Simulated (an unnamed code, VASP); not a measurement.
ZnO: VASP beside the unnamed code

```
Zn O
1.0
     3.23534    0.00000    0.00000
    -1.61767    2.80189    0.00000
     0.00000    0.00000    5.21095
Zn O
2 2
Direct
  0.33333 0.66667 0.99765
  0.66667 0.33333 0.49765
  0.33333 0.66667 0.37735
  0.66667 0.33333 0.87735
```

Alike in both runs: task single point; functional PBE; k mesh 12 × 12 × 6; occupations fermi-dirac, width 0.02 eV; no spin polarisation.

```csv
,VASP,unnamed code
version,VASP 6.6.1,unnamed code
potentials or method,"VASP PAW PBE potentials, release 64 (Zn, O_h)","plane waves, PAW"
plane-wave cutoff (eV),1340,420
valence electrons in the cell,36,36
```

```tsv
	VASP	unnamed code	unnamed code less VASP
gap on the k mesh at the Fermi level (eV)	0.80	0.81	+0.012
pressure (GPa)	7.0	6.1	-0.94
traceless stress, the component that is largest in VASP (GPa)	0.08	0.10	+0.013
```
